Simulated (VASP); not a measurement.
Mo:

```
CELL_PARAMETERS angstrom
-1.58381 1.58381 1.58381
1.58381 -1.58381 1.58381
1.58381 1.58381 -1.58381
ATOMIC_POSITIONS crystal
Mo 0.00000 0.00000 0.00000
```

```yaml
Program: VASP 6.6.1
Task: relaxation of cell and atoms
Functional: r2SCAN
Potentials_or_basis: VASP PAW PBE potentials, release 64 (Mo_sv)
Cutoff: 600 eV
k_mesh: 16 × 16 × 16
Occupations: gaussian, width 0.1 eV
Spin: no spin polarisation
```

At the start: pressure -3.5 GPa; volume 15.89 Å³/atom.

Question: Where does the relaxation end?

Answer: Over 4 steps the energy falls by 2.3 meV/atom and the volume is 15.68 Å³/atom (-1.3 %); space group Im-3m (No. 229, to 0.1 Å) before and after.

Step by step:
| step | energy change (eV) | largest force (eV/Å) | pressure (GPa) | volume (Å³) |
| --- | --- | --- | --- | --- |
| 1 | 0.0000 | 0.0000 | -3.46 | 15.89 |
| 2 | 0.0167 | 0.0000 | 10.99 | 15.11 |
| 3 | -0.0023 | 0.0000 | -0.05 | 15.69 |
| 4 | -0.0023 | 0.0000 | 0.01 | 15.68 |

Final structure:
```
Mo
1.0
    -1.57688    1.57688    1.57688
     1.57688   -1.57688    1.57688
     1.57688    1.57688   -1.57688
Mo
1
Cartesian
  3.1538 0.0000 0.0000
```

Caveat: the PAW data sets were made with another functional, which shifts forces and pressure a little.

The r2SCAN cell relaxation behind this needed 1.7 min of wall time on one MPI rank of Intel Xeon 6975P-C (Granite Rapids). Launch command: `mpirun -np 1 vasp_std > vasp.out`. The host was shared with other jobs, which can slow a run.
